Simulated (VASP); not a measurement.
# WS2 (P6_3/mmc) in VASP: notebook

WS2 is run at these levels: PBE+D3(BJ); tasks: single point.

Program: VASP 6.6.1. These are calculated values, not measurements. Logs are shortened: lines on timing, memory, paths and dates and some standing lists are left out, and cuts for length are marked.

## 1. The cell of the first run

It takes space group P6_3/mmc (No. 194, hexagonal). The conventional cell has a = 3.249 Å, b = 3.249 Å, c = 12.510 Å, α = 90.00°, β = 90.00°, γ = 120.00°. W (site symmetry -6m2) has 6 S at 2.43 Å and 6 W at 3.25 Å within 3.3 Å. S (site symmetry 3m) has 3 W at 2.43 Å and 7 S at 3.09 to 3.25 Å within 3.3 Å.

## 2. Single point, PBE+D3(BJ) (equal strain along all axes, cell held: +3.0 %, then relaxed in part)

The input, INCAR:

```
SYSTEM = WS2
ALGO = Normal ; EDIFF = 1E-6
ENCUT = 520 ; GGA = PE
ISIF = 2 ; ISMEAR = 0
IVDW = 12 ; LASPH = .True.
LCHARG = .False. ; LREAL = .False.
LWAVE = .False. ; NBANDS = 35
NELM = 60 ; PREC = Accurate
SIGMA = 0.02
```

The input, KPOINTS:

```
k-points
0
Gamma
  12 12 4
  0 0 0
```

The input, POSCAR:

```
WS2
1.0
    3.2487830477      0.0000000000      0.0000000000
   -1.6243915239      2.8135286507      0.0000000000
    0.0000000000      0.0000000000     12.5098388501
W S
2 4
Direct
    0.3333333333      0.6666666667      0.7500000000
    0.6666666667      0.3333333333      0.2500000000
    0.3333333333      0.6666666667      0.1264170997
    0.6666666667      0.3333333333      0.6264170997
    0.3333333333      0.6666666667      0.3735829003
    0.6666666667      0.3333333333      0.8735829003
```

Potentials or basis: VASP PAW PBE potentials, release 64 (W_sv, S).

Launch:

```console
$ cat potpaw_PBE.64/W_sv/POTCAR potpaw_PBE.64/S/POTCAR > POTCAR
$ mpirun -np 1 vasp_std > vasp.out
```

OUTCAR:

```text
SYSTEM = WS2
   EDIFF = 1E-6
   ENCUT = 520
   GGA = PE
   ISIF = 2
   ISMEAR = 0
   IVDW = 12
   LASPH = .True.
   LREAL = .False.
   NELM = 60
   PREC = Accurate
 IVDW          = 12

 ion  position               nearest neighbor table
   1  0.333  0.667  0.750-   4 2.43   6 2.43   4 2.43   6 2.43   4 2.43   6 2.43
   2  0.667  0.333  0.250-   3 2.43   5 2.43   3 2.43   5 2.43   3 2.43   5 2.43
   3  0.333  0.667  0.126-   2 2.43   2 2.43   2 2.43
   4  0.667  0.333  0.626-   1 2.43   1 2.43   1 2.43
   5  0.333  0.667  0.374-   2 2.43   2 2.43   2 2.43
   6  0.667  0.333  0.874-   1 2.43   1 2.43   1 2.43

  LATTYP: Found a hexagonal cell.
 ALAT       =     3.2487830477
 C/A-ratio  =     3.8506230384

  Lattice vectors:

 A1 = (   3.2487830477,   0.0000000000,   0.0000000000)
 A2 = (  -1.6243915239,   2.8135286507,   0.0000000000)
 A3 = (   0.0000000000,   0.0000000000,  12.5098388501)

Analysis of symmetry for initial positions (statically):
=====================================================================
 Subroutine PRICEL returns:
 Original cell was already a primitive cell.

 Routine SETGRP: Setting up the symmetry group for a
 hexagonal supercell.

 Subroutine GETGRP returns: Found 24 space group operations
 (whereof 12 operations were pure point group operations)
 out of a pool of 24 trial point group operations.

The static configuration has the point symmetry D_3d.
 The point group associated with its full space group is D_6h.

Analysis of symmetry for dynamics (positions and initial velocities):
=====================================================================
 Subroutine PRICEL returns:
 Original cell was already a primitive cell.

 Routine SETGRP: Setting up the symmetry group for a
 hexagonal supercell.

 Subroutine GETGRP returns: Found 24 space group operations
 (whereof 12 operations were pure point group operations)
 out of a pool of 24 trial point group operations.

The dynamic configuration has the point symmetry D_3d.
 The point group associated with its full space group is D_6h.

 Subroutine INISYM returns: Found 24 space group operations
 (whereof 12 operations are pure point group operations),
 and found     1 'primitive' translations

----------------------------------------------------------------------------------------

                                     Primitive cell

  volume of cell :     114.3467

  direct lattice vectors                    reciprocal lattice vectors
     3.248783048  0.000000000  0.000000000     0.307807565  0.177712781  0.000000000
    -1.624391524  2.813528651  0.000000000     0.000000000  0.355425561  0.000000000
     0.000000000  0.000000000 12.509838850     0.000000000  0.000000000  0.079937081

  length of vectors
     3.248783048  3.248783048 12.509838850     0.355425561  0.355425561  0.079937081

  position of ions in fractional coordinates (direct lattice)
     0.333333333  0.666666667  0.750000000
     0.666666667  0.333333333  0.250000000
     0.333333333  0.666666667  0.126417100
     0.666666667  0.333333333  0.626417100
     0.333333333  0.666666667  0.373582900
     0.666666667  0.333333333  0.873582900

  ion indices of the primitive-cell ions
   primitive index   ion index
                 1           1
                 2           2
                 3           3
                 4           4
                 5           5
                 6           6

----------------------------------------------------------------------------------------

 KPOINTS: k-points

Automatic generation of k-mesh.
 Grid dimensions read from file:
 generate k-points for:   12   12    4

 Generating k-lattice:

  Cartesian coordinates                     Fractional coordinates (reciprocal lattice)
     0.025650630  0.014809398  0.000000000     0.083333333 -0.000000000  0.000000000
     0.000000000  0.029618797  0.000000000     0.000000000  0.083333333  0.000000000
     0.000000000  0.000000000  0.019984270     0.000000000  0.000000000  0.250000000

  Length of vectors
     0.029618797  0.029618797  0.019984270

  Shift w.r.t. Gamma in fractional coordinates (k-lattice)
     0.000000000  0.000000000  0.000000000

 Subroutine IBZKPT returns following result:
 ===========================================

 Found     57 irreducible k-points:

 Following reciprocal coordinates:
            Coordinates               Weight
  0.000000  0.000000  0.000000      1.000000
  0.083333  0.000000  0.000000      6.000000
  0.166667  0.000000  0.000000      6.000000
  0.250000  0.000000  0.000000      6.000000
  0.333333  0.000000  0.000000      6.000000
  0.416667  0.000000  0.000000      6.000000
[... 16 lines left out ...]
  0.250000  0.000000  0.250000     12.000000
  0.333333  0.000000  0.250000     12.000000
 [... further k-points ...]
   k-points           NKPTS =     57   k-points in BZ     NKDIM =     57   number of bands    NBANDS=     35
   number of dos      NEDOS =    301   number of ions     NIONS =      6
   total plane-waves  NPLWV =  55296
   dimension x,y,z NGX =    24 NGY =   24 NGZ =   96
   dimension x,y,z NGXF=    48 NGYF=   48 NGZF=  192
   ions per type =               2   4
   NGX,Y,Z   is equivalent  to a cutoff of  12.28, 12.28, 12.76 a.u.
   NGXF,Y,Z  is equivalent  to a cutoff of  24.56, 24.56, 25.52 a.u.
 SYSTEM =  WS2
   PREC   = accura    normal or accurate (medium, high low for compatibility)
   ISTART =      0    job   : 0-new  1-cont  2-samecut
   ICHARG =      2    charge: 1-file 2-atom 10-const
   ISPIN  =      1    spin polarized calculation?
   LNONCOLLINEAR =      F non collinear calculations
   LSORBIT =      F    spin-orbit coupling
   LASPH  =      T    aspherical Exc in radial PAW
   ENCUT  =  520.0 eV  38.22 Ry    6.18 a.u.   6.04  6.04 23.26*2*pi/ulx,y,z
   NELM   =     60;   NELMIN=  2; NELMDL= -5     # of ELM steps
   EDIFF  = 0.1E-05   stopping-criterion for ELM
   LREAL  =      F    real-space projection
   EDIFFG = 0.1E-04   stopping-criterion for IOM
   NSW    =      0    number of steps for IOM
   IBRION =     -1    ionic relax: 0-MD 1-quasi-New 2-CG
   NFREE  =      0    steps in history (QN), initial steepest desc. (CG)
   ISIF   =      2    stress and relaxation
   ISYM   =      2    0-nonsym 1-usesym 2-fastsym
   POTIM  = 0.5000    time-step for ionic-motion
   TEBEG  =    0.0;   TEEND  =   0.0 temperature during run
   PSTRESS=    0.0 pullay stress
   NELECT =      52.0000    total number of electrons
   NUPDOWN=      -1.0000    fix difference up-down
   EMIN   =  10.00;   EMAX   =-10.00  energy-range for DOS
   EFERMI =   0.00;   METHOD = LEGACY
   ISMEAR =     0;   SIGMA  =   0.02  broadening in eV -4-tet -1-fermi 0-gaus
   EFERMI_NEDOS =   21; number of points for ismear=-14 and -15
   IALGO  =     38    algorithm
   IMIX   =      4    mixing-type and parameters
     AMIX     =   0.40;   BMIX     =  1.00
     AMIX_MAG =   1.60;   BMIX_MAG =  1.00
  volume/ion in A,a.u.               =      19.06       128.61
  Fermi-wavevector in a.u.,A,eV,Ry     =   1.258929  2.379031 21.563916  1.584903
  Thomas-Fermi vector in A             =   2.392514
   LORBIT       =      0    0 simple, 1 ext, 2 COOP (PROOUT), +10 PAW based schemes
   GGA     = PE    functional components
   LHFCALC =     F    Hartree Fock is set to
   AEXX    =    0.0000 exact exchange contribution
   IVDW    =    12    specifies the selected vdW correction
   LEPSILON=     F    determine dielectric tensor
   LRPA    =     F    only Hartree local field effects (RPA)
 non-spin polarized calculation
 Gauss-broadening in eV      SIGMA  =   0.02
  energy-cutoff  :      520.00
  volume of cell :      114.35
 maximum number of plane-waves:      3120
   NGX = 13   NGY = 13   NGZ = 47

 number of electron      52.0000015 magnetization

 Free energy of the ion-electron system (eV)
  ---------------------------------------------------
  ext. energy  EPLUGINS =         0.00000000
  ---------------------------------------------------
  free energy    TOTEN  =       -47.23230282 eV

  energy without entropy =      -47.23230282  energy(sigma->0) =      -47.23230282

 E-fermi :   6.9943     XC(G=0): -10.5410

 val. band max:        6.7293977557   @ k =   0.0000   0.0000   0.0000
 cond. band min:       7.5289628204   @ k =   0.3333   0.3333   0.0000
 fundamental gap:      0.7995650647
 Fermi energy:         6.9942721283

 k-point     1 :       0.0000    0.0000    0.0000
  band No.  band energies     occupation
      1     -68.1092      2.00000
      2     -68.1091      2.00000
      3     -32.2969      2.00000
      4     -32.2969      2.00000
      5     -32.2146      2.00000
      6     -32.2146      2.00000
[... 27 lines left out ...]
     34       9.0148      0.00000
     35      10.8623      0.00000

 k-point     2 :       0.0833    0.0000    0.0000
  band No.  band energies     occupation
      1     -68.1083      2.00000
      2     -68.1083      2.00000
      3     -32.2937      2.00000
      4     -32.2936      2.00000
      5     -32.2328      2.00000
      6     -32.2328      2.00000
[... 27 lines left out ...]
     34       8.9442      0.00000
     35      11.3724      0.00000

 k-point     3 :       0.1667    0.0000    0.0000
  band No.  band energies     occupation
      1     -68.1061      2.00000
      2     -68.1060      2.00000
      3     -32.2848      2.00000
      4     -32.2848      2.00000
      5     -32.2824      2.00000
      6     -32.2824      2.00000
[... 27 lines left out ...]
     34       9.4543      0.00000
     35      12.4492      0.00000
[... 723 lines left out ...]
 k-point    23 :       0.2500    0.0000    0.2500
  band No.  band energies     occupation
      1     -68.1030      2.00000
      2     -68.1030      2.00000
      3     -32.3493      2.00000
      4     -32.3493      2.00000
      5     -32.2727      2.00000
      6     -32.2727      2.00000
[... 27 lines left out ...]
     34       9.9901      0.00000
     35      13.1529      0.00000

 k-point    24 :       0.3333    0.0000    0.2500
  band No.  band energies     occupation
      1     -68.0999      2.00000
      2     -68.0999      2.00000
      3     -32.4155      2.00000
      4     -32.4155      2.00000
      5     -32.2622      2.00000
      6     -32.2622      2.00000
[... 27 lines left out ...]
     34      10.4152      0.00000
     35      12.2871      0.00000

 [... further k-points ...]

------------------------ aborting loop because EDIFF is reached ----------------------------------------

 Edisp (eV)   -2.37551

 E8    (eV) :    -0.9974

  FORCE on cell =-STRESS in cart. coord.  units (eV):
  Direction    XX          YY          ZZ          XY          YZ          ZX
  --------------------------------------------------------------------------------------
  -------------------------------------------------------------------------------------
  Total      -5.76409    -5.76409    -1.16307     0.00000    -0.00000     0.00000
  in kB     -80.76395   -80.76395   -16.29643     0.00000    -0.00000     0.00000
  external pressure =      -59.27 kB  Pullay stress =        0.00 kB

 VOLUME and BASIS-vectors are now :
 -----------------------------------------------------------------------------
  energy-cutoff  :      520.00
  volume of cell :      114.35
      direct lattice vectors                 reciprocal lattice vectors
     3.248783048  0.000000000  0.000000000     0.307807565  0.177712781  0.000000000
    -1.624391524  2.813528651  0.000000000     0.000000000  0.355425561  0.000000000
     0.000000000  0.000000000 12.509838850     0.000000000  0.000000000  0.079937081

 POSITION                                       TOTAL-FORCE (eV/Angst)
 -----------------------------------------------------------------------------------
     -0.00000      1.87569      9.38238        -0.000000      0.000000      0.000000
      1.62439      0.93784      3.12746         0.000000     -0.000000      0.000000
     -0.00000      1.87569      1.58146         0.000000     -0.000000     -0.007484
      1.62439      0.93784      7.83638        -0.000000     -0.000000     -0.007484
     -0.00000      1.87569      4.67346         0.000000      0.000000      0.007484
      1.62439      0.93784     10.92838        -0.000000      0.000000      0.007484
 -----------------------------------------------------------------------------------
    total drift:                               -0.000000      0.000000     -0.000000

  FREE ENERGIE OF THE ION-ELECTRON SYSTEM (eV)
  ---------------------------------------------------
  free  energy   TOTEN  =       -49.6078138492 eV

  energy  without entropy=      -49.6078138492  energy(sigma->0) =      -49.60781385
```

It took 87 s on 1 thread of Intel Xeon 6975P-C (Granite Rapids), shared host; peak memory 0.35 GiB.

What came out:

* Free energy: -49.6078 eV
* Pressure: -5.9 GPa
* Largest force: 0.007 eV/Å
* Band gap on the k mesh: 0.80 eV (least direct gap 1.50 eV)
* Dispersion energy per atom: -0.396 eV

Forces on the atoms (eV/Å):
```
W    0.000  0.000  0.000
W    0.000  0.000  0.000
S    0.000  0.000 -0.007
S    0.000  0.000 -0.007
S    0.000  0.000  0.007
S    0.000  0.000  0.007
```

Caveat: the cell differs from its parent crystal (equal strain along all axes, cell held: +3.0 %, then relaxed in part); the stress differs along the axes, from -8 to -2 GPa; spin-orbit coupling is left out, which moves the levels of the heavy elements. A k mesh can miss the band edges.

## 3. Single point, PBE+D3(BJ)

The input, INCAR:

```
PREC     = Accurate       # precision mode
ENCUT    = 520            # plane-wave cutoff, eV
EDIFF    = 1E-6           # SCF threshold, eV
ISMEAR   = 0              # smearing method
SIGMA    = 0.02           # smearing width, eV
LREAL    = F              # projectors in reciprocal space
LASPH    = T              # aspherical terms in the spheres
NELM     = 80             # most SCF steps
ALGO     = Normal         # electronic algorithm
ISIF     = 2              # what is computed and relaxed
LWAVE    = F              # write WAVECAR
LCHARG   = F              # write CHGCAR
GGA      = PE             # functional
IVDW     = 12             # dispersion correction
NBANDS   = 35             # bands
```

The input, KPOINTS:

```
Automatic mesh
0
Gamma
  12 12 4
```

POSCAR is that of step 2.

Potentials or basis: VASP PAW PBE potentials, release 64 (W_sv, S).

Launch:

```console
$ cat potpaw_PBE.64/W_sv/POTCAR potpaw_PBE.64/S/POTCAR > POTCAR
$ mpirun -np 1 vasp_std > vasp.out
```

Run time: 99 s. Hardware: 1 thread of Intel Xeon 6975P-C (Granite Rapids), shared host; peak memory 0.34 GiB.

Results (log left out):

```yaml
Free_energy: -49.6078 eV
Pressure: -5.9 GPa
Largest_force: 0.007 eV/Å
Band_gap_on_the_k_mesh: 0.80 eV (least direct gap 1.50 eV)
Dispersion_energy_per_atom: -0.396 eV
```

Forces in eV/Å, atoms in the order of the input:
```
W    0.000  0.000  0.000
W    0.000  0.000  0.000
S    0.000  0.000 -0.007
S    0.000  0.000 -0.007
S    0.000  0.000  0.007
S    0.000  0.000  0.007
```

Stress tensor (GPa, compression positive):
```
-8.08  0.00  0.00
 0.00 -8.08  0.00
 0.00  0.00 -1.63
```

Levels at points of the mesh, in eV from the valence-band top:
| k point | band 23 | band 24 | band 25 | band 26 | band 27 | band 28 | band 29 | band 30 |
| --- | --- | --- | --- | --- | --- | --- | --- | --- |
| (0.00, 0.00, 0.00) | -2.49 | -1.51 | -0.92 | 0.00 | 1.99 | 1.99 | 1.99 | 1.99 |
| (0.50, 0.00, 0.00) | -2.27 | -2.12 | -1.71 | -1.52 | 1.82 | 1.86 | 2.24 | 2.35 |
| (0.00, 0.00, 0.50) | -2.51 | -2.51 | -0.25 | -0.25 | 1.99 | 1.99 | 1.99 | 1.99 |
| (0.50, 0.00, 0.50) | -2.20 | -2.20 | -1.60 | -1.60 | 1.84 | 1.84 | 2.31 | 2.31 |

Caveat: the stress differs along the axes, from -8 to -2 GPa; spin-orbit coupling is left out, which moves the levels of the heavy elements.
